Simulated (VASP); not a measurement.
Wanted: the native input for a VASP 6.6.1 run.

```
Task                   : single point
Functional             : PBE
Potentials or basis    : VASP PAW PBE potentials, release 64 (Sr_sv, Cl)
Cutoff                 : 500 eV
k mesh                 : 6 × 6 × 4
Occupations            : gaussian, width 0.001 eV
Spin                   : no spin polarisation
Dipole correction      : no
Further INCAR settings : ALGO = Normal; EDIFF = 1e-06; NBANDS = 19
```

The structure of SrCl2 lies in POSCAR:

```
SrCl2
1.0
    4.4072489055      0.0000000000      0.0000000000
   -2.2036244528      3.8167895130      0.0000000000
    0.0000000000      0.0000000000      5.5960650195
Sr Cl
1 2
Direct
    0.0000000000      0.0000000000      0.0000000000
    0.3333333333      0.6666666667      0.2486950203
    0.6666666667      0.3333333333      0.7513049797
```

These files were run (other wordings do the same):

INCAR

```
SYSTEM = SrCl2
PREC = Accurate
ENCUT = 500
EDIFF = 1E-6
ISMEAR = 0
SIGMA = 0.001
LREAL = .False.
LASPH = .True.
NELM = 120
ALGO = Normal
ISIF = 2
LWAVE = .False.
LCHARG = .False.
GGA = PE
NBANDS = 19
GGA_COMPAT = .False.
```

KPOINTS

```
Automatic mesh
0
Gamma
  6 6 4
  0 0 0
```

Potentials or basis: VASP PAW PBE potentials, release 64 (Sr_sv, Cl).

The run is started by

```sh
$ cat potpaw_PBE.64/Sr_sv/POTCAR potpaw_PBE.64/Cl/POTCAR > POTCAR
$ mpirun -np 1 vasp_std > vasp.out
```

Results of the run:

The pressure is 1.3 GPa, the largest force is 0.024 eV/Å and the band gap on the k mesh is 5.16 eV.

It took 58 s on 1 thread of Intel Xeon 8259CL, with other jobs on the host, peak memory 0.21 GiB.
